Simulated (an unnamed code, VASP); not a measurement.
Ni in VASP and in the unnamed code

Contents of INCAR:

```
SYSTEM = Ni
PREC     = Accurate       ! precision mode
ENCUT    = 520            ! plane-wave cutoff, eV
EDIFF    = 1E-6           ! SCF threshold, eV
ISMEAR   = -1             ! smearing method
SIGMA    = 0.05           ! smearing width, eV
LREAL    = .False.        ! projectors in reciprocal space
LASPH    = .True.         ! aspherical terms in the spheres
NELM     = 150            ! most SCF steps
ALGO     = Normal         ! electronic algorithm
ISIF     = 2              ! what is computed and relaxed
LWAVE    = .False.        ! write WAVECAR
LCHARG   = .False.        ! write CHGCAR
LNONCOLLINEAR= .True.         ! non-collinear magnetism
MAGMOM   = 0 0 0.463      ! initial moments
LORBIT   = 11             ! projections on sites
LSORBIT  = .True.         ! spin-orbit coupling
GGA_COMPAT= .False.      
LORBMOM  = .True.       
LMAXMIX  = 4              ! l up to which the mixer works
GGA      = CA             ! functional
NBANDS   = 21             ! bands
```

File KPOINTS:

```
Automatic mesh
0
Gamma
  14 14 14
  0 0 0
```

File POSCAR:

```
Ni
1.0
    2.2600048197      0.0000000000      0.0000000000
    0.0000000000      2.2600048197      0.0000000000
    0.0000000000      0.0000000000      2.2600048197
Ni
1
Direct
    0.0000000000      0.0000000000      0.0000000000
```

Input for the unnamed code:

```yaml
crystal:
  lattice:
    - [2.2600048197, 0.0, 0.0]
    - [0.0, 2.2600048197, 0.0]
    - [0.0, 0.0, 2.2600048197]
  atoms:
    - { symbol: Ni, position: [0.0, 0.0, 0.0], spin: 0.463, spin_axis: [0, 0, 1] }
hamiltonian:
  xc: lda
  pseudopotentials:
    kind: paw_fr
    paw:
      Ni: "pseudopotentials/Ni.paw"
basis:
  ecutwfc: 420
  fft_grid_basis: typed
kpoints:
  mp_grid: { grid: [14, 14, 14], shift: [0, 0, 0] }
magnetization:
  noncollinear: true
  spin_orbit: true
scf:
  occupations: { method: fermi_dirac, width: 0.05 }
```

Alike in both runs: task single point; functional LDA; k mesh 14 × 14 × 14; occupations fermi-dirac, width 0.05 eV; non-collinear spin, spin-orbit coupling.

|  | VASP | unnamed code |
| --- | --- | --- |
| version | VASP 6.6.1 | unnamed code |
| potentials or method | VASP PAW LDA potentials, release 64 (Ni), cutoff 520 eV | plane waves (420 eV) with PAW, fully relativistic with spin-orbit coupling |
| valence electrons in the cell | 10 | 18 |

|  | VASP | unnamed code | unnamed code less VASP |
| --- | --- | --- | --- |
| net moment per atom (μB) | 0.44 | 0.47 | +0.027 |

LDA's correlation is that of Perdew and Zunger in VASP and of Perdew and Wang (1992) in the unnamed code. VASP's potentials hold 10 valence electrons a cell and the unnamed code's 18, so a difference there can come from the potentials and not from the codes.
